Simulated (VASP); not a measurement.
A run of VASP 6.6.1 is set up as follows.

Contents of INCAR:

```
PREC     = Accurate       # precision mode
ENCUT    = 520            # plane-wave cutoff, eV
EDIFF    = 1E-6           # SCF threshold, eV
ISMEAR   = 0              # smearing method
SIGMA    = 0.01           # smearing width, eV
LREAL    = Auto         
LASPH    = True           # aspherical terms in the spheres
NELM     = 150            # most SCF steps
ALGO     = Normal         # electronic algorithm
ISIF     = 2              # what is computed and relaxed
LWAVE    = False          # write WAVECAR
LCHARG   = False          # write CHGCAR
ISPIN    = 2              # spin polarisation
MAGMOM   = 2 0 0 0 0 0 0 0 0 0 0 0 0 0 0 0 0 0 0 0 0 0 0 0 0 0 0 0 0 0 0 0 0 0 0 0 0 0 0 0 0 0 0 0 0 0 0 0 # initial moments
LORBIT   = 11             # projections on sites
LMAXMIX  = 4              # l up to which the mixer works
GGA      = PE             # functional
NELECT   = 264.0        
NBANDS   = 166            # bands
LUSENCCL = False
```

The input KPOINTS:

```
Automatic mesh
0
Gamma
  2 2 2
  0.5 0.5 0.5
```

File POSCAR:

```
CuSi15O32
1.0
    5.0832710556      5.0832710556     -7.0988987737
   -5.0832710556      5.0832710556      7.0988987737
    5.0832710556     -5.0832710556      7.0988987737
Cu Si O
1 15 32
Direct
    0.7172111069      0.6086055535      0.6086055535
    0.6986007105      0.0993003553      0.0993003553
    0.1960962707      0.0921147887      0.6010513220
    0.1960962707      0.6039814819      0.0950449487
    0.5109867037      0.4593397419      0.7665496700
    0.4884432213      0.9788754837      0.2662092563
    1.0069830379      0.9868537131      0.7835715153
   -0.0066036586      0.4773171677      0.2689390767
    0.5109867037      0.5516469618      0.2444370337
    0.4884432213      0.0095677377      0.7222339651
   -0.0066036586      0.0160791738      0.2244572647
    1.0069830379      0.5201293248      0.7234115226
    0.3047281448      0.1704098687      0.1583400950
    0.3047281448      0.6343182760      0.6463880497
    0.7878344671      0.6439172335      0.1439172335
    0.7810716542      0.1405358271      0.6405358271
    0.8745963746      0.5679701381      0.5997178381
    0.8245024796      0.0362395137      0.1169181875
    0.3139607798      0.0213450572      0.6115862146
    0.3274059117      0.5475972628      0.1123396922
    0.1573607811      0.5251589864      0.4551542514
    0.2007976123      0.0901795203      0.9664339848
    0.6519058412      0.0268998892      0.4525690521
    0.6611498962      0.5207805663      0.9622157740
    0.8745963746      0.8066262365      0.7748785365
    0.8245024796      0.2882629660      0.2075842921
    0.3274059117      0.2798086489      0.7150662195
    0.3139607798      0.7926157226      0.2023745652
    0.4486064413      0.3643631746      0.2166486595
    0.4229834337      0.8246792012      0.6656961480
    0.9217649245      0.8302193500      0.1594690249
    0.9122129226      0.3264372831      0.6592120300
    0.1573607811      0.1322017947      0.2022065296
    0.2007976123      0.6106180921      0.7343636275
    0.6611498962      0.6403693300      0.1989341222
    0.6519058412      0.1250059520      0.6993367891
    0.5951955214      0.6515385175      0.4223052761
    0.5654899486      0.0734067360      0.9102404531
    0.0673871397      0.0729380593      0.4123146984
    0.0616873023      0.5751505443      0.9056615445
    0.4486064413      0.5842432667      0.7319577819
    0.4229834337      0.0983042325      0.2572872856
    0.9122129226      0.0857756396      0.7530008927
    0.9217649245      0.5915455745      0.2622958995
    0.5951955214      0.4436570038      0.6728902452
    0.5654899486      0.9920832126      0.1552494956
    0.0616873023      0.9865367581      0.6560257579
    0.0673871397      0.4944490804      0.1550724412
```

Potentials or basis: VASP PAW PBE potentials, release 64 (Cu, Si, O).

Launch:

```bash
$ cat potpaw_PBE.64/Cu/POTCAR potpaw_PBE.64/Si/POTCAR potpaw_PBE.64/O/POTCAR > POTCAR
$ mpirun -np 1 vasp_std > vasp.out
```

Problem. Predict the net moment.

Solution. 0.00 μB per cell.

Problem. What does it give for the largest force?

Solution. 0.137 eV/Å.

Problem. Predict the site moments.

Solution. Cu +0.01; Si -0.00, +0.00 (each value once); O +0.12, +0.00, -0.01, -0.00, +0.01, -0.12 (each value once) μB.

Forces on the atoms (eV/Å):
```
Cu   0.024  0.024  0.000
Si  -0.016 -0.016  0.000
Si  -0.031 -0.023 -0.037
Si  -0.023 -0.031  0.037
Si   0.012 -0.006  0.091
Si   0.018 -0.007  0.001
Si  -0.001  0.039  0.031
Si   0.011 -0.027  0.001
Si  -0.006  0.012 -0.091
Si  -0.007  0.018 -0.001
Si  -0.027  0.011 -0.001
Si   0.039 -0.001 -0.031
Si   0.028  0.023  0.008
Si   0.023  0.028 -0.008
Si   0.027  0.027  0.000
Si  -0.005 -0.005  0.000
O   -0.007  0.019 -0.057
O    0.005  0.005  0.004
O   -0.010 -0.001  0.016
O    0.010  0.002 -0.001
O   -0.003  0.004  0.004
O   -0.008  0.006 -0.007
O   -0.004  0.004  0.004
O   -0.015 -0.004  0.000
O    0.019 -0.007  0.057
O    0.005  0.005 -0.004
O    0.002  0.010  0.001
O   -0.001 -0.010 -0.016
O   -0.016  0.014  0.014
O   -0.002 -0.009  0.002
O    0.003 -0.009  0.002
O    0.006  0.004  0.011
O    0.004 -0.003 -0.004
O    0.006 -0.008  0.007
O   -0.004 -0.015  0.000
O    0.004 -0.004 -0.004
O   -0.095  0.020  0.097
O   -0.003  0.001 -0.007
O    0.013  0.001 -0.001
O   -0.006  0.006 -0.019
O    0.014 -0.016 -0.014
O   -0.009 -0.002 -0.002
O    0.004  0.006 -0.011
O   -0.009  0.003 -0.002
O    0.020 -0.095 -0.097
O    0.001 -0.003  0.007
O    0.006 -0.006  0.019
O    0.001  0.013  0.001
```

Caveat: the cell carries a net charge on a neutralising background, which shifts energy and pressure.

The PBE single point behind this (48 atoms in its input) took 3.4 min on one NVIDIA H100 GPU, with one MPI rank of Intel Xeon 8481C. The host was shared with other jobs, which can slow a run.
